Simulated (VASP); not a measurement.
HfO2:

```
Hf O
1.0
     0.00000    2.52918    2.52918
     2.52918    0.00000    2.52918
     2.52918    2.52918    0.00000
Hf O
1 2
Cartesian
  0.0000 0.0000 0.0000
  1.2646 1.2646 1.2646
  3.7938 3.7938 3.7938
```

Base run:

```yaml
Program: VASP 6.6.1
Functional: PBEsol
Potentials_or_basis: VASP PAW PBE potentials, release 64 (Hf_pv, O)
Cutoff: 600 eV
k_mesh: 6 × 6 × 6
Occupations: gaussian, width 0.01 eV
Spin: no spin polarisation
```

Its results: band gap on the k mesh 3.69 eV, direct; pressure -6.1 GPa.

The run is repeated on the same cell with these changes: functional from PBEsol to PBE. What comes out?

Band gap on the k mesh 3.82 eV, direct; pressure 1.9 GPa.

PBE binds less tightly than PBEsol, so the same cell stands under more pressure.

Caveats: spin-orbit coupling is left out, which moves the levels of the heavy elements; the PAW data sets were made with another functional, which shifts forces and pressure a little (some runs).

A k mesh can miss the band edges.

Wall-clock times with 3 atoms in the input: PBE single point, 7.8 s; PBEsol single point, 7.9 s. They ran on one MPI rank of Intel Xeon 6975P-C (Granite Rapids). Launch command: `mpirun -np 1 vasp_std > vasp.out`. The times give a sense of scale, and aren't a controlled comparison. The hosts were shared, so the times are rough.
